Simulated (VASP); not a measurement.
# Ti2Ge6Mo (Fmmm) in VASP: single point with PBE

Aim: the single point of Ti2Ge6Mo with PBE.

Program: VASP 6.6.1. These are calculated values, not measurements. Logs are shortened: lines on timing, memory, paths and dates and some standing lists are left out, and cuts for length are marked.

## (1) The cell of the first run

It takes space group Fmmm (No. 69, orthorhombic). Conventional cell: a = 4.743 Å, b = 8.485 Å, c = 14.285 Å, α = 90.00°, β = 90.00°, γ = 90.00°. Ti (site symmetry mm2) has 10 Ge at 2.74 to 2.87 Å and 2 Ti at 3.30 Å and 2 Mo at 3.39 Å within 3.6 Å. Within 3.6 Å of Ge (site symmetry m) lie 1 Mo at 2.72 Å and 4 Ti at 2.74 to 2.87 Å and 9 Ge at 2.75 to 3.41 Å. Ge (site symmetry m2m) has 3 Mo at 2.74 to 2.87 Å and 9 Ge at 2.75 to 3.34 Å and 2 Ti at 2.79 Å within 3.6 Å. Within 3.6 Å of Mo (site symmetry mmm) lie 10 Ge at 2.72 to 2.87 Å and 4 Ti at 3.39 Å.

## (2) Single point, PBE

File POSCAR:

```
Ti2Ge6Mo
1.0
    0.0000000000      4.2423831000      7.1422552000
    2.3717241000      0.0000000000      7.1422552000
    2.3717241000      4.2423831000      0.0000000000
Ti Ge Mo
2 6 1
Direct
    0.6696910000      0.6696910000      0.3303090000
    0.3303090000      0.3303090000      0.6696910000
    0.0018880000      0.3264800000      0.6735200000
    0.3378750000      0.6621250000      0.3378750000
    0.6735200000      0.9981120000      0.0018880000
    0.3264800000      0.0018880000      0.9981120000
    0.6621250000      0.3378750000      0.6621250000
    0.9981120000      0.6735200000      0.3264800000
    0.0000000000      0.0000000000      0.0000000000
```

File INCAR.step1:

```
  PREC = Accurate
  ENCUT = 410
  EDIFF = 1E-6
  ISMEAR = 0
  SIGMA = 0.1
  LREAL = False
  LASPH = True
  NELM = 120
  ALGO = Normal
  ISIF = 2
  LWAVE = False
  LCHARG = True
  LMAXMIX = 4
  GGA = PE
  NBANDS = 71
  GGA_COMPAT = False
  NEDOS = 2001
  LORBIT = 11
  KPAR = 4
```

File KPOINTS.step1:

```
regular mesh
0
Gamma
  10 10 10
```

File INCAR.step2:

```
  PREC = Accurate
  ENCUT = 410
  EDIFF = 1E-6
  ISMEAR = -5
  SIGMA = 0.1
  LREAL = False
  LASPH = True
  NELM = 120
  ALGO = Normal
  ISIF = 2
  LWAVE = False
  LCHARG = False
  LMAXMIX = 4
  GGA = PE
  LORBIT = 11
  NBANDS = 71
  NEDOS = 1001
  ICHARG = 11
  GGA_COMPAT = False
  KPAR = 4
```

File KPOINTS.step2:

```
regular mesh
0
Gamma
  15 15 15
```

Potentials or basis: VASP PAW PBE potentials, release 64 (Ti_sv, Ge_d, Mo_sv).

Run with:

```sh
$ cat potpaw_PBE.64/Ti_sv/POTCAR potpaw_PBE.64/Ge_d/POTCAR potpaw_PBE.64/Mo_sv/POTCAR > POTCAR
$ cp INCAR.step1 INCAR
$ cp KPOINTS.step1 KPOINTS
$ mpirun -np 4 vasp_std > vasp.out
$ cp INCAR.step2 INCAR
$ cp KPOINTS.step2 KPOINTS
$ mpirun -np 4 vasp_std > vasp.out
```

OUTCAR:

```text
PREC = Accurate
   ENCUT = 410
   EDIFF = 1E-6
   ISMEAR = -5
   LREAL = False
   LASPH = True
   NELM = 120
   ISIF = 2
   GGA = PE
   LORBIT = 11
   ICHARG = 11

 ion  position               nearest neighbor table
   1  0.670  0.670  0.330-   5 2.74   8 2.74   6 2.74   6 2.74   3 2.74   3 2.74   7 2.79   4 2.79
                             3 2.87   6 2.87
   2  0.330  0.330  0.670-   3 2.74   6 2.74   8 2.74   8 2.74   5 2.74   5 2.74   4 2.79   7 2.79
                             5 2.87   8 2.87
   3  0.002  0.326  0.674-   9 2.72   2 2.74   1 2.74   1 2.74   6 2.75   7 2.78   6 2.80   6 2.80
                             1 2.87   8 2.87
   4  0.338  0.662  0.338-   9 2.74   9 2.74   7 2.75   6 2.78   8 2.78   2 2.79   1 2.79   7 2.80
                             7 2.80   9 2.87
   5  0.674  0.998  0.002-   9 2.72   1 2.74   2 2.74   2 2.74   8 2.75   7 2.78   8 2.80   8 2.80
                             2 2.87   6 2.87
   6  0.326  0.002  0.998-   9 2.72   2 2.74   1 2.74   1 2.74   3 2.75   4 2.78   3 2.80   3 2.80
                             1 2.87   5 2.87
   7  0.662  0.338  0.662-   9 2.74   9 2.74   4 2.75   3 2.78   5 2.78   2 2.79   1 2.79   4 2.80
                             4 2.80   9 2.87
   8  0.998  0.674  0.326-   9 2.72   1 2.74   2 2.74   2 2.74   5 2.75   4 2.78   5 2.80   5 2.80
                             2 2.87   3 2.87
   9  0.000  0.000  0.000-   3 2.72   5 2.72   6 2.72   8 2.72   7 2.74   7 2.74   4 2.74   4 2.74
                             7 2.87   4 2.87

  LATTYP: Found a face centered orthorhombic cell.
 ALAT       =     4.7434482000
 B/A-ratio  =     1.7887338160
 C/A-ratio  =     3.0114190769

  Lattice vectors:

 A1 = (   0.0000000000,   4.2423831000,   7.1422552000)
 A2 = (   2.3717241000,   0.0000000000,   7.1422552000)
 A3 = (   2.3717241000,   4.2423831000,   0.0000000000)

Analysis of symmetry for initial positions (statically):
=====================================================================
 Subroutine PRICEL returns:
 Original cell was already a primitive cell.

 Routine SETGRP: Setting up the symmetry group for a
 face centered orthorhombic supercell.

 Subroutine GETGRP returns: Found  8 space group operations
 (whereof  8 operations were pure point group operations)
 out of a pool of  8 trial point group operations.

The static configuration has the point symmetry D_2h.

Analysis of symmetry for dynamics (positions and initial velocities):
=====================================================================
 Subroutine PRICEL returns:
 Original cell was already a primitive cell.

 Routine SETGRP: Setting up the symmetry group for a
 face centered orthorhombic supercell.

 Subroutine GETGRP returns: Found  8 space group operations
 (whereof  8 operations were pure point group operations)
 out of a pool of  8 trial point group operations.

The dynamic configuration has the point symmetry D_2h.

 Subroutine INISYM returns: Found  8 space group operations
 (whereof  8 operations are pure point group operations),
 and found     1 'primitive' translations

----------------------------------------------------------------------------------------

                                     Primitive cell

  volume of cell :     143.7273

  direct lattice vectors                    reciprocal lattice vectors
     0.000000000  4.242383100  7.142255200    -0.210817101  0.117858286  0.070005900
     2.371724100  0.000000000  7.142255200     0.210817101 -0.117858286  0.070005900
     2.371724100  4.242383100  0.000000000     0.210817101  0.117858286 -0.070005900

  length of vectors
     8.307203122  7.525748106  4.860338422     0.251466204  0.251466204  0.251466204

  position of ions in fractional coordinates (direct lattice)
     0.669691000  0.669691000  0.330309000
     0.330309000  0.330309000  0.669691000
     0.001888000  0.326480000  0.673520000
     0.337875000  0.662125000  0.337875000
     0.673520000  0.998112000  0.001888000
     0.326480000  0.001888000  0.998112000
     0.662125000  0.337875000  0.662125000
     0.998112000  0.673520000  0.326480000
     0.000000000  0.000000000  0.000000000

  ion indices of the primitive-cell ions
   primitive index   ion index
                 1           1
                 2           2
                 3           3
                 4           4
                 5           5
                 6           6
                 7           7
                 8           8
                 9           9

----------------------------------------------------------------------------------------

 KPOINTS: regular mesh

Automatic generation of k-mesh.
 Grid dimensions read from file:
 generate k-points for:   15   15   15

 Generating k-lattice:

  Cartesian coordinates                     Fractional coordinates (reciprocal lattice)
    -0.014054473  0.007857219  0.004667060     0.066666667  0.000000000  0.000000000
     0.014054473 -0.007857219  0.004667060    -0.000000000  0.066666667 -0.000000000
     0.014054473  0.007857219 -0.004667060     0.000000000  0.000000000  0.066666667

  Length of vectors
     0.016764414  0.016764414  0.016764414

  Shift w.r.t. Gamma in fractional coordinates (k-lattice)
     0.000000000  0.000000000  0.000000000

 TETIRR: Found   2856 inequivalent tetrahedra from    20250

 Subroutine IBZKPT returns following result:
 ===========================================

 Found    512 irreducible k-points:

 Following reciprocal coordinates:
            Coordinates               Weight
  0.000000  0.000000  0.000000      1.000000
  0.066667 -0.000000 -0.000000      8.000000
  0.133333  0.000000  0.000000      8.000000
  0.200000 -0.000000  0.000000      8.000000
  0.266667  0.000000  0.000000      8.000000
  0.333333  0.000000  0.000000      8.000000
[... 16 lines left out ...]
  0.133333  0.133333  0.000000      2.000000
  0.200000  0.133333 -0.000000      8.000000
 [... further k-points ...]
   k-points           NKPTS =    512   k-points in BZ     NKDIM =    512   number of bands    NBANDS=     71
   number of dos      NEDOS =   1001   number of ions     NIONS =      9
   total plane-waves  NPLWV =  89600
   dimension x,y,z NGX =    56 NGY =   50 NGZ =   32
   dimension x,y,z NGXF=   112 NGYF=  100 NGZF=   64
   ions per type =               2   6   1
   NGX,Y,Z   is equivalent  to a cutoff of  11.21, 11.05, 10.95 a.u.
   NGXF,Y,Z  is equivalent  to a cutoff of  22.41, 22.09, 21.89 a.u.
 SYSTEM =  unknown system
   PREC   = accura    normal or accurate (medium, high low for compatibility)
   ISTART =      0    job   : 0-new  1-cont  2-samecut
   ICHARG =     11    charge: 1-file 2-atom 10-const
   ISPIN  =      1    spin polarized calculation?
   LNONCOLLINEAR =      F non collinear calculations
   LSORBIT =      F    spin-orbit coupling
   LASPH  =      T    aspherical Exc in radial PAW
   ENCUT  =  410.0 eV  30.13 Ry    5.49 a.u.  13.72 12.43  8.02*2*pi/ulx,y,z
   NELM   =    120;   NELMIN=  2; NELMDL=  0     # of ELM steps
   EDIFF  = 0.1E-05   stopping-criterion for ELM
   LREAL  =      F    real-space projection
   EDIFFG = 0.1E-04   stopping-criterion for IOM
   NSW    =      0    number of steps for IOM
   IBRION =     -1    ionic relax: 0-MD 1-quasi-New 2-CG
   NFREE  =      0    steps in history (QN), initial steepest desc. (CG)
   ISIF   =      2    stress and relaxation
   ISYM   =      2    0-nonsym 1-usesym 2-fastsym
   POTIM  = 0.5000    time-step for ionic-motion
   TEBEG  =    0.0;   TEEND  =   0.0 temperature during run
   PSTRESS=    0.0 pullay stress
   NELECT =     122.0000    total number of electrons
   NUPDOWN=      -1.0000    fix difference up-down
   EMIN   =  10.00;   EMAX   =-10.00  energy-range for DOS
   EFERMI =   0.00;   METHOD = LEGACY
   ISMEAR =    -5;   SIGMA  =   0.10  broadening in eV -4-tet -1-fermi 0-gaus
   EFERMI_NEDOS =   21; number of points for ismear=-14 and -15
   IALGO  =     38    algorithm
   IMIX   =      4    mixing-type and parameters
     AMIX     =   0.40;   BMIX     =  1.00
     AMIX_MAG =   1.60;   BMIX_MAG =  1.00
  volume/ion in A,a.u.               =      15.97       107.77
  Fermi-wavevector in a.u.,A,eV,Ry     =   1.550059  2.929187 32.690497  2.402684
  Thomas-Fermi vector in A             =   2.654777
   LORBIT       =     11    0 simple, 1 ext, 2 COOP (PROOUT), +10 PAW based schemes
   GGA     = PE    functional components
   LHFCALC =     F    Hartree Fock is set to
   AEXX    =    0.0000 exact exchange contribution
   IVDW    =     0    specifies the selected vdW correction
   LEPSILON=     F    determine dielectric tensor
   LRPA    =     F    only Hartree local field effects (RPA)
 non-spin polarized calculation
 Fermi weights with tetrahedron method with Bloechl corrections
  energy-cutoff  :      410.00
  volume of cell :      143.73
 maximum number of plane-waves:      2735

 number of electron     121.9999990 magnetization

 Free energy of the ion-electron system (eV)
  ---------------------------------------------------
  ext. energy  EPLUGINS =         0.00000000
  ---------------------------------------------------
  free energy    TOTEN  =       -55.88763723 eV

  energy without entropy =      -55.88763723  energy(sigma->0) =      -55.88763723

 E-fermi :   8.6081     XC(G=0): -12.2302

 val. band max:        8.6325921884   @ k =   0.4000  -0.3333   0.2667
 cond. band min:       8.5963077041   @ k =  -0.2667   0.4000   0.3333
 fundamental gap:     -0.0362844843
 Fermi energy:         8.6081054539

 k-point     1 :       0.0000    0.0000    0.0000
  band No.  band energies     occupation
      1     -51.8918      2.00000
      2     -47.9137      2.00000
      3     -47.9046      2.00000
      4     -26.0470      2.00000
      5     -26.0321      2.00000
      6     -25.9562      2.00000
[... 63 lines left out ...]
     70      11.9352      0.00000
     71      12.1058      0.00000

 k-point     2 :       0.0667   -0.0000   -0.0000
  band No.  band energies     occupation
      1     -51.8918      2.00000
      2     -47.9135      2.00000
      3     -47.9047      2.00000
      4     -26.0470      2.00000
      5     -26.0322      2.00000
      6     -25.9563      2.00000
[... 63 lines left out ...]
     70      12.0222      0.00000
     71      12.1916      0.00000

 k-point     3 :       0.1333    0.0000    0.0000
  band No.  band energies     occupation
      1     -51.8918      2.00000
      2     -47.9133      2.00000
      3     -47.9051      2.00000
      4     -26.0472      2.00000
      5     -26.0328      2.00000
      6     -25.9563      2.00000
[... 1543 lines left out ...]
     70      12.0711      0.00000
     71      12.1370      0.00000

 k-point    24 :       0.2000    0.1333   -0.0000
  band No.  band energies     occupation
      1     -51.8918      2.00000
      2     -47.9136      2.00000
      3     -47.9047      2.00000
      4     -26.0470      2.00000
      5     -26.0323      2.00000
      6     -25.9562      2.00000
[... 63 lines left out ...]
     70      11.9496      0.00000
     71      12.2630      0.00000

 [... further k-points ...]

------------------------ aborting loop because EDIFF is reached ----------------------------------------

  FORCE on cell =-STRESS in cart. coord.  units (eV):
  Direction    XX          YY          ZZ          XY          YZ          ZX
  --------------------------------------------------------------------------------------
  -------------------------------------------------------------------------------------
  Total       -0.4340293     -0.3475202     -0.3257538     -0.0000000      0.0000000      0.0000000
  in kB       -4.8382717     -3.8739257     -3.6312879     -0.0000000      0.0000000      0.0000000
  external PRESSURE =      -4.1144951 kB  Pullay stress =       0.0000000 kB

 VOLUME and BASIS-vectors are now :
 -----------------------------------------------------------------------------
  energy-cutoff  :      410.00
  volume of cell :      143.73
      direct lattice vectors                 reciprocal lattice vectors
     0.000000000  4.242383100  7.142255200    -0.210817101  0.117858286  0.070005900
     2.371724100  0.000000000  7.142255200     0.210817101 -0.117858286  0.070005900
     2.371724100  4.242383100  0.000000000     0.210817101  0.117858286 -0.070005900

 POSITION                                       TOTAL-FORCE (eV/Angst)
 -----------------------------------------------------------------------------------
      2.37172      4.24238      9.56621         0.000000     -0.000000     -0.003484
      2.37172      4.24238      4.71830         0.000000     -0.000000      0.003484
      2.37172      2.86534      2.34529         0.000000     -0.007269      0.008401
      2.37172      2.86679      7.14226         0.000000     -0.003197     -0.000000
      2.37172      2.86534     11.93922         0.000000     -0.007269     -0.008401
      2.37172      5.61943      2.34529         0.000000      0.007269      0.008401
      2.37172      5.61798      7.14226         0.000000      0.003197     -0.000000
      2.37172      5.61943     11.93922         0.000000      0.007269     -0.008401
      0.00000      0.00000      0.00000         0.000000      0.000000      0.000000
 -----------------------------------------------------------------------------------
    total drift:                                0.000000      0.000000      0.000000

  FREE ENERGIE OF THE ION-ELECTRON SYSTEM (eV)
  ---------------------------------------------------
  free  energy   TOTEN  =       -55.8876372292 eV

  energy  without entropy=      -55.8876372292  energy(sigma->0) =      -55.88763723

 total charge

# of ion       s       p       d       tot
------------------------------------------
    1        2.159   6.124   1.958  10.241
    2        2.159   6.124   1.958  10.241
    3        1.158   1.159  10.055  12.372
    4        1.153   1.141  10.065  12.359
    5        1.158   1.159  10.055  12.372
    6        1.158   1.159  10.055  12.372
    7        1.153   1.141  10.065  12.359
    8        1.158   1.159  10.055  12.372
    9        2.255   6.150   3.972  12.377
--------------------------------------------------
tot         13.514  25.315  68.237 107.066
```

Wall time 34 min (4 MPI ranks of Oxide Virtual Turin-like, shared host); peak memory 2.4 GiB.

What came out:

```yaml
Valence_electrons_inside_the_program's_atomic_spheres: Ti 10.24; Ge 12.37, 12.36 (each value once); Mo 12.38
```
